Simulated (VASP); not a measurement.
# BiO5 (P6/mmm) in VASP: relaxation of cell and atoms with PBE

Aim: the relaxation of cell and atoms of BiO5 with PBE.

Everything below comes from runs of VASP 6.6.1. Logs are shortened: lines on timing, memory, paths and dates and some standing lists are left out, and cuts for length are marked.

## (1) The cell of the first run

Symmetry: P6/mmm, No. 191, hexagonal system. Conventional cell: a = 4.205 Å, b = 4.205 Å, c = 5.514 Å, α = 90.00°, β = 90.00°, γ = 120.00°. Bi (site symmetry 6/mmm) has 6 O at 2.10 Å within 2.8 Å. Within 2.8 Å of O (site symmetry mmm) lie 2 Bi at 2.10 Å and 4 O at 2.10 Å. Within 3.2 Å of O (site symmetry -6m2) lie 9 O at 2.43 to 3.01 Å.

The cell was generated, and may not be a known phase.

## (2) Relaxation of cell and atoms, PBE

INCAR

```
ALGO     = Normal         # electronic algorithm
EDIFF    = 1E-7           # SCF threshold, eV
EDIFFG   = -0.08          # ionic threshold
ENCUT    = 1340           # plane-wave cutoff, eV
GGA      = PE             # functional
GGA_COMPAT= F            
IBRION   = 2              # ionic algorithm
ISIF     = 3              # what is computed and relaxed
ISMEAR   = 0              # smearing method
LASPH    = T              # aspherical terms in the spheres
LCHARG   = F              # write CHGCAR
LREAL    = F              # projectors in reciprocal space
LWAVE    = F              # write WAVECAR
NELM     = 120            # most SCF steps
NELMIN   = 4            
NSW      = 36             # ionic steps
PREC     = Accurate       # precision mode
SIGMA    = 0.2            # smearing width, eV
```

KPOINTS

```
k-points
0
Gamma
  5 5 3
```

POSCAR

```
BiO5
1.0
    4.2048515500      0.0000000000      0.0000000000
   -2.1024257800      3.6415082700      0.0000000000
    0.0000000000      0.0000000000      5.5140222500
Bi O
1 5
Direct
    0.0000000000      0.0000000000      0.5000000000
    0.5000000000      0.0000000000      0.5000000000
    0.0000000000      0.5000000000      0.5000000000
    0.5000000000      0.5000000000      0.5000000000
    0.3333333300      0.6666666700      0.0000000000
    0.6666666700      0.3333333300      0.0000000000
```

Potentials or basis: VASP PAW PBE potentials, release 64 (Bi_d, O_h).

On the command line:

```bash
cat potpaw_PBE.64/Bi_d/POTCAR potpaw_PBE.64/O_h/POTCAR > POTCAR
mpirun -np 1 vasp_std > vasp.out
```

OUTCAR:

```text
EDIFF = 1E-7
   EDIFFG = -0.08
   ENCUT = 1340
   GGA = PE
   IBRION = 2
   ISIF = 3
   ISMEAR = 0
   LASPH = T
   LREAL = F
   NELM = 120
   NELMIN = 4
   NSW = 36
   PREC = Accurate

 ion  position               nearest neighbor table
   1  0.000  0.000  0.500-   2 2.10   2 2.10   4 2.10   4 2.10   3 2.10   3 2.10
   2  0.500  0.000  0.500-   1 2.10   1 2.10
   3  0.000  0.500  0.500-   1 2.10   1 2.10
   4  0.500  0.500  0.500-   1 2.10   1 2.10
   5  0.333  0.667  0.000-
   6  0.667  0.333  0.000-

  LATTYP: Found a hexagonal cell.
 ALAT       =     4.2048515500
 C/A-ratio  =     1.3113476622

  Lattice vectors:

 A1 = (   4.2048515500,   0.0000000000,   0.0000000000)
 A2 = (  -2.1024257800,   3.6415082700,   0.0000000000)
 A3 = (   0.0000000000,   0.0000000000,   5.5140222500)

Analysis of symmetry for initial positions (statically):
=====================================================================
 Subroutine PRICEL returns:
 Original cell was already a primitive cell.

 Routine SETGRP: Setting up the symmetry group for a
 hexagonal supercell.

 Subroutine GETGRP returns: Found 24 space group operations
 (whereof 24 operations were pure point group operations)
 out of a pool of 24 trial point group operations.

The static configuration has the point symmetry D_6h.

Analysis of symmetry for dynamics (positions and initial velocities):
=====================================================================
 Subroutine PRICEL returns:
 Original cell was already a primitive cell.

 Routine SETGRP: Setting up the symmetry group for a
 hexagonal supercell.

 Subroutine GETGRP returns: Found 24 space group operations
 (whereof 24 operations were pure point group operations)
 out of a pool of 24 trial point group operations.

The dynamic configuration has the point symmetry D_6h.

 Subroutine INISYM returns: Found 24 space group operations
 (whereof 24 operations are pure point group operations),
 and found     1 'primitive' translations

----------------------------------------------------------------------------------------

                                     Primitive cell

  volume of cell :      84.4307

  direct lattice vectors                    reciprocal lattice vectors
     4.204851550  0.000000000  0.000000000     0.237820524  0.137305744  0.000000000
    -2.102425780  3.641508270  0.000000000     0.000000000  0.274611487  0.000000000
     0.000000000  0.000000000  5.514022250     0.000000000  0.000000000  0.181355815

  length of vectors
     4.204851550  4.204851560  5.514022250     0.274611487  0.274611487  0.181355815

  position of ions in fractional coordinates (direct lattice)
     0.000000000  0.000000000  0.500000000
     0.500000000  0.000000000  0.500000000
     0.000000000  0.500000000  0.500000000
     0.500000000  0.500000000  0.500000000
     0.333333330  0.666666670  0.000000000
     0.666666670  0.333333330  0.000000000

  ion indices of the primitive-cell ions
   primitive index   ion index
                 1           1
                 2           2
                 3           3
                 4           4
                 5           5
                 6           6

----------------------------------------------------------------------------------------

 KPOINTS: k-points

Automatic generation of k-mesh.
 Grid dimensions read from file:
 generate k-points for:    5    5    3

 Generating k-lattice:

  Cartesian coordinates                     Fractional coordinates (reciprocal lattice)
     0.047564105  0.027461149  0.000000000     0.200000000  0.000000000  0.000000000
     0.000000000  0.054922297  0.000000000     0.000000000  0.200000000  0.000000000
     0.000000000  0.000000000  0.060451938     0.000000000  0.000000000  0.333333333

  Length of vectors
     0.054922297  0.054922297  0.060451938

  Shift w.r.t. Gamma in fractional coordinates (k-lattice)
     0.000000000  0.000000000  0.000000000

 Subroutine IBZKPT returns following result:
 ===========================================

 Found     10 irreducible k-points:

 Following reciprocal coordinates:
            Coordinates               Weight
  0.000000  0.000000  0.000000      1.000000
  0.200000  0.000000  0.000000      6.000000
  0.400000  0.000000  0.000000      6.000000
  0.200000  0.200000  0.000000      6.000000
  0.400000  0.200000  0.000000      6.000000
  0.000000  0.000000  0.333333      2.000000
  0.200000  0.000000  0.333333     12.000000
  0.400000  0.000000  0.333333     12.000000
  0.200000  0.200000  0.333333     12.000000
  0.400000  0.200000  0.333333     12.000000
   k-points           NKPTS =     10   k-points in BZ     NKDIM =     10   number of bands    NBANDS=     27
   number of dos      NEDOS =    301   number of ions     NIONS =      6
   total plane-waves  NPLWV = 175000
   dimension x,y,z NGX =    50 NGY =   50 NGZ =   70
   dimension x,y,z NGXF=   100 NGYF=  100 NGZF=  140
   ions per type =               1   5
   NGX,Y,Z   is equivalent  to a cutoff of  19.77, 19.77, 21.10 a.u.
   NGXF,Y,Z  is equivalent  to a cutoff of  39.54, 39.54, 42.21 a.u.
 SYSTEM =  unknown system
   PREC   = accura    normal or accurate (medium, high low for compatibility)
   ISTART =      0    job   : 0-new  1-cont  2-samecut
   ICHARG =      2    charge: 1-file 2-atom 10-const
   ISPIN  =      1    spin polarized calculation?
   LNONCOLLINEAR =      F non collinear calculations
   LSORBIT =      F    spin-orbit coupling
   LASPH  =      T    aspherical Exc in radial PAW
   ENCUT  = 1340.0 eV  98.49 Ry    9.92 a.u.  12.55 12.55 16.46*2*pi/ulx,y,z
   NELM   =    120;   NELMIN=  4; NELMDL= -5     # of ELM steps
   EDIFF  = 0.1E-06   stopping-criterion for ELM
   LREAL  =      F    real-space projection
   EDIFFG = -.8E-01   stopping-criterion for IOM
   NSW    =     36    number of steps for IOM
   IBRION =      2    ionic relax: 0-MD 1-quasi-New 2-CG
   NFREE  =      1    steps in history (QN), initial steepest desc. (CG)
   ISIF   =      3    stress and relaxation
   ISYM   =      2    0-nonsym 1-usesym 2-fastsym
   POTIM  = 0.5000    time-step for ionic-motion
   TEBEG  =    0.0;   TEEND  =   0.0 temperature during run
   PSTRESS=    0.0 pullay stress
   NELECT =      45.0000    total number of electrons
   NUPDOWN=      -1.0000    fix difference up-down
   EMIN   =  10.00;   EMAX   =-10.00  energy-range for DOS
   EFERMI =   0.00;   METHOD = LEGACY
   ISMEAR =     0;   SIGMA  =   0.20  broadening in eV -4-tet -1-fermi 0-gaus
   EFERMI_NEDOS =   21; number of points for ismear=-14 and -15
   IALGO  =     38    algorithm
   IMIX   =      4    mixing-type and parameters
     AMIX     =   0.40;   BMIX     =  1.00
     AMIX_MAG =   1.60;   BMIX_MAG =  1.00
  volume/ion in A,a.u.               =      14.07        94.96
  Fermi-wavevector in a.u.,A,eV,Ry     =   1.327330  2.508290 23.970804  1.761804
  Thomas-Fermi vector in A             =   2.456650
   LORBIT       =      0    0 simple, 1 ext, 2 COOP (PROOUT), +10 PAW based schemes
   GGA     = PE    functional components
   LHFCALC =     F    Hartree Fock is set to
   AEXX    =    0.0000 exact exchange contribution
   IVDW    =     0    specifies the selected vdW correction
   LEPSILON=     F    determine dielectric tensor
   LRPA    =     F    only Hartree local field effects (RPA)
 conjugate gradient relaxation of ions
 non-spin polarized calculation
 Gauss-broadening in eV      SIGMA  =   0.20
  energy-cutoff  :     1340.00
  volume of cell :       84.43
 maximum number of plane-waves:      9430
 NGX is ok and might be reduce to    50

--------------------------------------- Ionic step        1  -------------------------------------------

 number of electron      44.9999996 magnetization

 Free energy of the ion-electron system (eV)
  ---------------------------------------------------
  ext. energy  EPLUGINS =         0.00000000
  ---------------------------------------------------
  free energy    TOTEN  =       -20.32855731 eV

  energy without entropy =      -20.15393287  energy(sigma->0) =      -20.24124509

------------------------ aborting loop because EDIFF is reached ----------------------------------------

  FORCE on cell =-STRESS in cart. coord.  units (eV):
  Direction    XX          YY          ZZ          XY          YZ          ZX
  --------------------------------------------------------------------------------------
  -------------------------------------------------------------------------------------
  Total        9.0712918      9.0712918      1.6159943     -0.0000000      0.0000000      0.0000000
  in kB      172.1389838    172.1389846     30.6654919     -0.0000002      0.0000000      0.0000000
  external PRESSURE =     124.9811534 kB  Pullay stress =       0.0000000 kB

 VOLUME and BASIS-vectors are now :
 -----------------------------------------------------------------------------
  energy-cutoff  :     1340.00
  volume of cell :       84.43
      direct lattice vectors                 reciprocal lattice vectors
     4.204851550  0.000000000  0.000000000     0.237820524  0.137305744  0.000000000
    -2.102425780  3.641508270  0.000000000     0.000000000  0.274611487  0.000000000
     0.000000000  0.000000000  5.514022250     0.000000000  0.000000000  0.181355815
[... 201 lines left out ...]
 POSITION                                       TOTAL-FORCE (eV/Angst)
 -----------------------------------------------------------------------------------
      0.00000      0.00000      2.89685         0.000000      0.000000      0.000000
      2.20179     -0.00000      2.89685         0.000000     -0.000000      0.000000
     -1.10090      1.90681      2.89685         0.000000     -0.000000      0.000000
      1.10090      1.90681      2.89685         0.000000     -0.000000      0.000000
     -0.00000      2.54241     -0.00000         0.000000      0.000000     -0.000000
      2.20179      1.27121     -0.00000        -0.000000     -0.000000      0.000000
 -----------------------------------------------------------------------------------
    total drift:                               -0.000000      0.000000      0.000000

  FREE ENERGIE OF THE ION-ELECTRON SYSTEM (eV)
  ---------------------------------------------------
  free  energy   TOTEN  =       -20.7697789122 eV

  energy  without entropy=      -20.5620191843  energy(sigma->0) =      -20.66589905

--------------------------------------- Ionic step        7  -------------------------------------------

 number of electron      44.9999999 magnetization

 Free energy of the ion-electron system (eV)
  ---------------------------------------------------
  ext. energy  EPLUGINS =         0.00000000
  ---------------------------------------------------
  free energy    TOTEN  =       -20.79073761 eV

  energy without entropy =      -20.58923287  energy(sigma->0) =      -20.68998524

 E-fermi :   0.5521     XC(G=0):  -8.6783

 val. band max:        0.5202494116   @ k =   0.2000   0.2000   0.0000
 cond. band min:       0.5874595642   @ k =   0.2000   0.2000   0.3333
 fundamental gap:      0.0672101526
 Fermi energy:         0.5520626855

 k-point     1 :       0.0000    0.0000    0.0000
  band No.  band energies     occupation
      1     -22.5301      2.00000
      2     -22.1649      2.00000
      3     -22.1649      2.00000
      4     -22.0833      2.00000
      5     -22.0833      2.00000
      6     -19.0724      2.00000
[... 19 lines left out ...]
     26       1.5252      0.00000
     27       3.8777      0.00000
[... 290 lines left out ...]
 POSITION                                       TOTAL-FORCE (eV/Angst)
 -----------------------------------------------------------------------------------
     -2.20013      3.81074      3.07139        -0.000000     -0.000000     -0.000000
     -0.00000      3.81074      3.07139        -0.000000     -0.000000     -0.000000
     -1.10007      1.90537      3.07139        -0.000000     -0.000000     -0.000000
      1.10007      1.90537      3.07139        -0.000000     -0.000000     -0.000000
     -0.00000      2.54049      6.14278         0.000000      0.000000     -0.000000
      2.20013      1.27025     -0.00000        -0.000000     -0.000000      0.000000
 -----------------------------------------------------------------------------------
    total drift:                               -0.000000     -0.000000      0.000000

  FREE ENERGIE OF THE ION-ELECTRON SYSTEM (eV)
  ---------------------------------------------------
  free  energy   TOTEN  =       -20.7907376133 eV

  energy  without entropy=      -20.5892328678  energy(sigma->0) =      -20.68998524

 reached required accuracy - stopping structural energy minimisation
```

Wall time 13 min (1 thread of Intel Xeon Platinum 8259CL at 2.50GHz (Skylake/Cascade Lake), shared host); peak memory 0.51 GiB.

What came out:

- Free energy: -20.7907 eV
- Relaxed volume: 17.17 Å³/atom
- Relaxed cell: a = 4.400 Å, b = 4.400 Å, c = 6.143 Å, α = 90.00°, β = 90.00°, γ = 120.00°
- Space group after relaxing (to 0.1 Å): P6/mmm (No. 191)
- Energy gained by relaxing: 77.0 meV/atom
- Ionic steps: 7
- Pressure after relaxing: 0.0 GPa
- Band gap on the k mesh: zero (an odd number of electrons rules out a gap without spin polarisation)

Step by step:
```tsv
step	energy change (eV)	largest force (eV/Å)	pressure (GPa)	volume (Å³)
1	0.0000	0.0000	12.50	84.43
2	-0.3050	0.0000	-3.59	98.46
3	-0.3979	0.0000	0.70	93.30
4	-0.3979	0.0000	0.52	93.48
5	-0.4113	0.0000	0.40	94.44
6	-0.4412	0.0000	0.15	97.30
7	-0.4622	0.0000	0.04	103.00
```

Final structure:
```
CELL_PARAMETERS angstrom
4.40026 0.00000 0.00000
-2.20013 3.81074 0.00000
0.00000 0.00000 6.14278
ATOMIC_POSITIONS crystal
Bi 0.00000 0.00000 0.50000
O 0.50000 0.00000 0.50000
O 0.00000 0.50000 0.50000
O 0.50000 0.50000 0.50000
O 0.33333 0.66667 0.00000
O 0.66667 0.33333 0.00000
```

Levels at points of the mesh, in eV from the Fermi level:
```
           k point  band 19  band 20  band 21  band 22  band 23  band 24  band 25  band 26  band 27
(0.00, 0.00, 0.00)    -1.11    -1.08    -0.68     0.10     0.25     0.25     0.97     0.97     3.33
```

Caveat: the k points lie up to 0.34 Å⁻¹ apart in the final cell, too coarse for converged energies and pressures of a metal; the volume moved by over 15 % at a fixed basis, so the end points are rough; spin-orbit coupling is left out, which moves the levels of the heavy elements; an odd number of electrons without spin polarisation forces a metal; a magnetic or distorted state may lie lower.

The gap in the log of VASP goes by the Fermi energy; the results here count the filled bands.